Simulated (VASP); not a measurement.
# WSe2 in VASP: further runs

WSe2 is run at these levels: PBE; tasks: single point.

Everything below comes from runs of VASP 6.6.1. Logs are shortened: lines on timing, memory, paths and dates and some standing lists are left out, and cuts for length are marked.

### 1 The cell of the first run

The cell holds a slab with vacuum, 3 atoms: a = 3.281 Å, b = 3.281 Å, c = 31.238 Å, α = 90.00°, β = 90.00°, γ = 120.00°.

### 2 Single point, PBE (strain -1.0%)

Contents of INCAR:

```
SYSTEM = WSe2
PREC = Accurate
ENCUT = 520
EDIFF = 1E-7
ISMEAR = -1
SIGMA = 0.02
LREAL = .FALSE.
LASPH = .TRUE.
NELM = 100
ALGO = Normal
ISIF = 2
LWAVE = .FALSE.
LCHARG = .FALSE.
LDIPOL = .TRUE.
IDIPOL = 3
DIPOL = 0.5 0.5 0.288
GGA = PE
NBANDS = 20
```

Contents of KPOINTS:

```
Automatic mesh
0
G
  12 12 1
  0 0 0
```

Contents of POSCAR:

```
WSe2
1.0
    3.2812780424      0.0000000000      0.0000000000
   -1.6406390212      2.8416701416      0.0000000000
    0.0000000000      0.0000000000     31.2377754424
W Se
1 2
Direct
    0.3333333333      0.6666666667      0.2881127056
    0.6666666667      0.3333333333      0.3416588454
    0.6666666667      0.3333333333      0.2345665658
```

Potentials or basis: VASP PAW PBE potentials, release 64 (W_sv, Se).

Started as:

```sh
cat potpaw_PBE.64/W_sv/POTCAR potpaw_PBE.64/Se/POTCAR > POTCAR
mpirun -np 1 vasp_std > vasp.out
```

OUTCAR:

```text
SYSTEM = WSe2
   PREC = Accurate
   ENCUT = 520
   EDIFF = 1E-7
   ISMEAR = -1
   LREAL = .FALSE.
   LASPH = .TRUE.
   NELM = 100
   ISIF = 2
   GGA = PE

 ion  position               nearest neighbor table
   1  0.333  0.667  0.288-   2 2.53   3 2.53   2 2.53   3 2.53   2 2.53   3 2.53
   2  0.667  0.333  0.342-   1 2.53   1 2.53   1 2.53
   3  0.667  0.333  0.235-   1 2.53   1 2.53   1 2.53

  LATTYP: Found a hexagonal cell.
 ALAT       =     3.2812780424
 C/A-ratio  =     9.5200025840

  Lattice vectors:

 A1 = (   3.2812780424,   0.0000000000,   0.0000000000)
 A2 = (  -1.6406390212,   2.8416701416,   0.0000000000)
 A3 = (   0.0000000000,   0.0000000000,  31.2377754424)

Analysis of symmetry for initial positions (statically):
=====================================================================
 Subroutine PRICEL returns:
 Original cell was already a primitive cell.

 Routine SETGRP: Setting up the symmetry group for a
 hexagonal supercell.

 Subroutine GETGRP returns: Found 12 space group operations
 (whereof  6 operations were pure point group operations)
 out of a pool of 24 trial point group operations.

The static configuration has the point symmetry C_3v.
 The point group associated with its full space group is D_3h.

Analysis of symmetry for dynamics (positions and initial velocities):
=====================================================================
 Subroutine PRICEL returns:
 Original cell was already a primitive cell.

 Routine SETGRP: Setting up the symmetry group for a
 hexagonal supercell.

 Subroutine GETGRP returns: Found 12 space group operations
 (whereof  6 operations were pure point group operations)
 out of a pool of 24 trial point group operations.

The dynamic configuration has the point symmetry C_3v.
 The point group associated with its full space group is D_3h.

 Subroutine INISYM returns: Found 12 space group operations
 (whereof  6 operations are pure point group operations),
 and found     1 'primitive' translations

----------------------------------------------------------------------------------------

                                     Primitive cell

  volume of cell :     291.2707

  direct lattice vectors                    reciprocal lattice vectors
     3.281278042  0.000000000  0.000000000     0.304759300  0.175952864  0.000000000
    -1.640639021  2.841670142  0.000000000     0.000000000  0.351905728  0.000000000
[... 83 lines left out ...]
   EDIFFG = 0.1E-05   stopping-criterion for IOM
   NSW    =      0    number of steps for IOM
   IBRION =     -1    ionic relax: 0-MD 1-quasi-New 2-CG
   NFREE  =      0    steps in history (QN), initial steepest desc. (CG)
   ISIF   =      2    stress and relaxation
   ISYM   =      2    0-nonsym 1-usesym 2-fastsym
   POTIM  = 0.5000    time-step for ionic-motion
   TEBEG  =    0.0;   TEEND  =   0.0 temperature during run
   PSTRESS=    0.0 pullay stress
   NELECT =      26.0000    total number of electrons
   NUPDOWN=      -1.0000    fix difference up-down
   EMIN   =  10.00;   EMAX   =-10.00  energy-range for DOS
   EFERMI =   0.00;   METHOD = LEGACY
   ISMEAR =    -1;   SIGMA  =   0.02  broadening in eV -4-tet -1-fermi 0-gaus
   EFERMI_NEDOS =   21; number of points for ismear=-14 and -15
   IALGO  =     38    algorithm
   IMIX   =      4    mixing-type and parameters
     AMIX     =   0.40;   BMIX     =  1.00
     AMIX_MAG =   1.60;   BMIX_MAG =  1.00
  volume/ion in A,a.u.               =      97.09       655.20
  Fermi-wavevector in a.u.,A,eV,Ry     =   0.731645  1.382608  7.283257  0.535304
  Thomas-Fermi vector in A             =   1.823913
   LORBIT       =      0    0 simple, 1 ext, 2 COOP (PROOUT), +10 PAW based schemes
   GGA     = PE    functional components
   LHFCALC =     F    Hartree Fock is set to
   AEXX    =    0.0000 exact exchange contribution
   IVDW    =     0    specifies the selected vdW correction
   LEPSILON=     F    determine dielectric tensor
   LRPA    =     F    only Hartree local field effects (RPA)
 non-spin polarized calculation
  energy-cutoff  :      520.00
  volume of cell :      291.27
 maximum number of plane-waves:      7914
   NGX = 13   NGY = 13   NGZ =117

 dipolmoment           0.000000      0.000000     -0.000000 electrons x Angstroem

 number of electron      25.9999997 magnetization

 dipolmoment           0.000000      0.000000      0.000001 electrons x Angstroem

 Free energy of the ion-electron system (eV)
  ---------------------------------------------------
  ext. energy  EPLUGINS =         0.00000000
  ---------------------------------------------------
  free energy    TOTEN  =       -21.60126351 eV

  energy without entropy =      -21.60126351  energy(sigma->0) =      -21.60126351

 E-fermi :  -2.3585     XC(G=0):  -2.5856

 val. band max:       -2.7744129686   @ k =   0.3333   0.3333   0.0000
 cond. band min:      -1.1163149313   @ k =   0.3333   0.3333   0.0000
 fundamental gap:      1.6580980372
 Fermi energy:        -2.3584989395

 k-point     1 :       0.0000    0.0000    0.0000
  band No.  band energies     occupation
      1     -76.7873      2.00000
      2     -41.0404      2.00000
      3     -40.9067      2.00000
      4     -40.9067      2.00000
      5     -17.6332      2.00000
      6     -16.3474      2.00000
[... 426 lines left out ...]
     19       3.7274      0.00000
     20       5.8999      0.00000

------------------------ aborting loop because EDIFF is reached ----------------------------------------

 vacuum level on the upper side and lower side of the slab       (xc-potential included)        -0.007        -0.007

  FORCE on cell =-STRESS in cart. coord.  units (eV):
  Direction    XX          YY          ZZ          XY          YZ          ZX
  --------------------------------------------------------------------------------------
  -------------------------------------------------------------------------------------
  Total        1.5689648      1.5689648      1.3356253      0.0000000      0.0000000      0.0000000
  in kB        8.6303219      8.6303219      7.3468034      0.0000000      0.0000000      0.0000000
  external PRESSURE =       8.2024824 kB  Pullay stress =       0.0000000 kB

 VOLUME and BASIS-vectors are now :
 -----------------------------------------------------------------------------
  energy-cutoff  :      520.00
  volume of cell :      291.27
      direct lattice vectors                 reciprocal lattice vectors
     3.281278042  0.000000000  0.000000000     0.304759300  0.175952864  0.000000000
    -1.640639021  2.841670142  0.000000000     0.000000000  0.351905728  0.000000000
     0.000000000  0.000000000 31.237775442     0.000000000  0.000000000  0.032012523

 POSITION                                       TOTAL-FORCE (eV/Angst)
 -----------------------------------------------------------------------------------
     -0.00000      1.89445      9.00000         0.000000      0.000000     -0.000000
      1.64064      0.94722     10.67266        -0.000000     -0.000000      0.402551
      1.64064      0.94722      7.32734        -0.000000     -0.000000     -0.402551
 -----------------------------------------------------------------------------------
    total drift:                                0.000000     -0.000000      0.000079

  FREE ENERGIE OF THE ION-ELECTRON SYSTEM (eV)
  ---------------------------------------------------
  free  energy   TOTEN  =       -21.6012635079 eV

  energy  without entropy=      -21.6012635079  energy(sigma->0) =      -21.60126351

 vacuum level on the upper side and lower side of the slab         2.295         2.295
```

OSZICAR:

```text
N       E                     dE             d eps       ncg     rms          rms(c)
DAV:   1     0.177044221923E+03    0.17704E+03   -0.12402E+04   920   0.965E+02
DAV:   2    -0.497242140974E+01   -0.18202E+03   -0.17685E+03  1044   0.208E+02
DAV:   3    -0.223112667184E+02   -0.17339E+02   -0.17275E+02  1088   0.651E+01
[... 17 lines left out ...]
DAV:  21    -0.216012620948E+02   -0.17832E-05   -0.37699E-08   692   0.421E-04    0.307E-04
DAV:  22    -0.216012630619E+02   -0.96704E-06   -0.20577E-08   728   0.445E-04    0.242E-04
DAV:  23    -0.216012633622E+02   -0.30027E-06   -0.10883E-09   604   0.133E-04    0.981E-05
DAV:  24    -0.216012634712E+02   -0.10906E-06    0.55344E-11   512   0.828E-05    0.155E-05
DAV:  25    -0.216012635079E+02   -0.36703E-07    0.14664E-10   504   0.441E-05
   1 F= -.21601264E+02 E0= -.21601264E+02  d E =-.112641E-10
```

It took 4 min on 1 thread of Intel Xeon Platinum 8259CL at 2.50GHz (Skylake/Cascade Lake), shared host; peak memory 0.41 GiB.

What came out:

- Free energy: -21.6013 eV
- Largest force: 0.403 eV/Å
- Band gap on the k mesh: 1.66 eV, direct

Forces in eV/Å, atoms in the order of the input:
```
W    0.000  0.000  0.000
Se   0.000  0.000  0.403
Se   0.000  0.000 -0.403
```

Levels at points of the mesh, in eV from the valence-band top:
| k point | band 11 | band 12 | band 13 | band 14 | band 15 | band 16 |
| --- | --- | --- | --- | --- | --- | --- |
| (0.00, 0.00, 0.00) | -1.20 | -1.20 | -0.39 | 3.02 | 3.02 | 3.20 |
| (0.50, 0.00, 0.00) | -2.18 | -1.02 | -0.89 | 2.49 | 2.83 | 3.76 |

Caveat: the cell differs from its parent crystal (strain -1.0%); spin-orbit coupling is left out, which moves the levels of the heavy elements.

### 3 Single point, PBE

This run uses another cell than the first one, of 99.06 Å³/atom, 1.020 times its volume.

Contents of INCAR:

```
SYSTEM = WSe2
ALGO = Normal
DIPOL = 0.5 0.5 0.288
EDIFF = 1E-6
ENCUT = 520
GGA = PE
IDIPOL = 3
ISIF = 2
ISMEAR = -1
LASPH = .True.
LCHARG = .True.
LDIPOL = .True.
LELF = .True.
LREAL = .False.
LVACPOTAV = .True.
LVHAR = .True.
LWAVE = .False.
NBANDS = 20
NELM = 60
PREC = Accurate
SIGMA = 0.02
```

Contents of KPOINTS:

```
k-points
0
Gamma
  12 12 1
  0 0 0
```

Contents of POSCAR:

```
WSe2
1.0
    3.3144222650      0.0000000000      0.0000000000
   -1.6572111325      2.8703738804      0.0000000000
    0.0000000000      0.0000000000     31.2377754424
W Se
1 2
Direct
    0.3333333333      0.6666666667      0.2881127056
    0.6666666667      0.3333333333      0.3412818312
    0.6666666667      0.3333333333      0.2349435800
```

Potentials or basis: VASP PAW PBE potentials, release 64 (W_sv, Se).

Started as:

```sh
cat potpaw_PBE.64/W_sv/POTCAR potpaw_PBE.64/Se/POTCAR > POTCAR
mpirun -np 1 vasp_std > vasp.out
```

OUTCAR:

```text
SYSTEM = WSe2
   EDIFF = 1E-6
   ENCUT = 520
   GGA = PE
   ISIF = 2
   ISMEAR = -1
   LASPH = .True.
   LREAL = .False.
   NELM = 60
   PREC = Accurate

 ion  position               nearest neighbor table
   1  0.333  0.667  0.288-   2 2.53   3 2.53   2 2.53   3 2.53   2 2.53   3 2.53
   2  0.667  0.333  0.341-   1 2.53   1 2.53   1 2.53
   3  0.667  0.333  0.235-   1 2.53   1 2.53   1 2.53

  LATTYP: Found a hexagonal cell.
 ALAT       =     3.3144222650
 C/A-ratio  =     9.4248025583

[... 629 lines left out ...]
  Direction    XX          YY          ZZ          XY          YZ          ZX
  --------------------------------------------------------------------------------------
  -------------------------------------------------------------------------------------
  Total        0.6707568      0.6707568      1.2747310      0.0000000      0.0000000      0.0000000
  in kB        3.6161736      3.6161736      6.8723096      0.0000000      0.0000000      0.0000000
  external PRESSURE =       4.7015523 kB  Pullay stress =       0.0000000 kB

 VOLUME and BASIS-vectors are now :
 -----------------------------------------------------------------------------
  energy-cutoff  :      520.00
  volume of cell :      297.18
      direct lattice vectors                 reciprocal lattice vectors
     3.314422265  0.000000000  0.000000000     0.301711707  0.174193335  0.000000000
    -1.657211133  2.870373880  0.000000000     0.000000000  0.348386671  0.000000000
     0.000000000  0.000000000 31.237775442     0.000000000  0.000000000  0.032012523

 POSITION                                       TOTAL-FORCE (eV/Angst)
 -----------------------------------------------------------------------------------
     -0.00000      1.91358      9.00000        -0.000000     -0.000000      0.000000
      1.65721      0.95679     10.66089         0.000000      0.000000      0.387058
      1.65721      0.95679      7.33911         0.000000      0.000000     -0.387058
 -----------------------------------------------------------------------------------
    total drift:                                0.000000     -0.000000      0.000043

  FREE ENERGIE OF THE ION-ELECTRON SYSTEM (eV)
  ---------------------------------------------------
  free  energy   TOTEN  =       -21.6146598852 eV

  energy  without entropy=      -21.6146598852  energy(sigma->0) =      -21.61465989

 vacuum level on the upper side and lower side of the slab         2.266         2.266
```

stdout:

```text
POSCAR found type information on POSCAR W Se
 POSCAR found :  2 types and       3 ions
 scaLAPACK will be used
 LDA part: xc-table for (Slater+PW92), standard interpolation
 POSCAR, INCAR and KPOINTS ok, starting setup
 FFT: planning ... GRIDC
 FFT: planning ... GRID_SOFT
 FFT: planning ... GRID
 WAVECAR not read
 entering main loop
 -----------------------------------------------------------------------------
|                                                                             |
|           W    W    AA    RRRRR   N    N  II  N    N   GGGG   !!!           |
|           W    W   A  A   R    R  NN   N  II  NN   N  G    G  !!!           |
|           W    W  A    A  R    R  N N  N  II  N N  N  G       !!!           |
|           W WW W  AAAAAA  RRRRR   N  N N  II  N  N N  G  GGG   !            |
|           WW  WW  A    A  R   R   N   NN  II  N   NN  G    G                |
|           W    W  A    A  R    R  N    N  II  N    N   GGGG   !!!           |
|                                                                             |
|     Did not find any points to average over, which means that no vacuum     |
|     field-free region was found. Please increase the size of  your cell     |
|     in the dimension of the dipole correction to obtain accurate            |
|     workfunction values.                                                    |
|                                                                             |
 -----------------------------------------------------------------------------
```

Wall time 5.7 min (1 thread of Intel Xeon Platinum 8259CL at 2.50GHz (Skylake/Cascade Lake), shared host); peak memory 0.5 GiB.

What came out:

```yaml
Free_energy: -21.6147 eV
Largest_force: 0.387 eV/Å
Band_gap_on_the_k_mesh: 1.53 eV, direct
```

Forces in eV/Å, atoms in the order of the input:
```
W    0.000  0.000  0.000
Se   0.000  0.000  0.387
Se   0.000  0.000 -0.387
```

Levels at points of the mesh, in eV from the valence-band top:
| k point | band 10 | band 11 | band 12 | band 13 | band 14 | band 15 | band 16 | band 17 |
| --- | --- | --- | --- | --- | --- | --- | --- | --- |
| (0.00, 0.00, 0.00) | -2.10 | -1.28 | -1.28 | -0.27 | 2.94 | 2.94 | 3.15 | 3.15 |
| (0.50, 0.00, 0.00) | -3.02 | -2.08 | -0.97 | -0.97 | 2.36 | 2.75 | 3.74 | 4.39 |

Caveat: spin-orbit coupling is left out, which moves the levels of the heavy elements.
